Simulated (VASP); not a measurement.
A run of VASP 6.6.1 is set up as follows.

File INCAR:

```
SYSTEM = InSb
ALGO = Normal
DIPOL = 0.5 0.5 0.500
EDIFF = 1E-6
ENCUT = 400
GGA = PE
GGA_COMPAT = .False.
IDIPOL = 3
ISIF = 2
ISMEAR = 0
IVDW = 12
LASPH = .True.
LCHARG = .False.
LDIPOL = .True.
LREAL = .False.
LWAVE = .False.
NBANDS = 16
NELM = 120
NELMDL = -8
PREC = Accurate
SIGMA = 0.02
```

KPOINTS

```
k-points
0
Gamma
  6 6 1
  0 0 0
```

Contents of POSCAR:

```
InSb
1.0
    4.5516784091      0.0000000000      0.0000000000
   -2.2758392045      3.9418691321      0.0000000000
    0.0000000000      0.0000000000     28.0000000000
In Sb
1 1
Direct
    0.3333333333      0.6666666667      0.5150149329
    0.6666666667      0.3333333333      0.4849850671
```

Potentials or basis: VASP PAW PBE potentials, release 64 (In_d, Sb).

Command:

```bash
$ cat potpaw_PBE.64/In_d/POTCAR potpaw_PBE.64/Sb/POTCAR > POTCAR
$ mpirun -np 1 vasp_std > vasp.out
```

(1) Estimate the band gap on the k mesh.

(2) Estimate the dispersion energy per atom.

Answers

(1) 0.96 eV.

(2) -0.148 eV.

Caveat: the cell differs from its parent crystal (biaxial strain -0.020, then relaxed in part); spin-orbit coupling is left out, which moves the levels of the heavy elements.

Run time: the PBE+D3(BJ) single point behind this (2 atoms in its input) needed 93 s on one MPI rank of Intel Xeon 8481C. The host was shared with other jobs, which can slow a run.
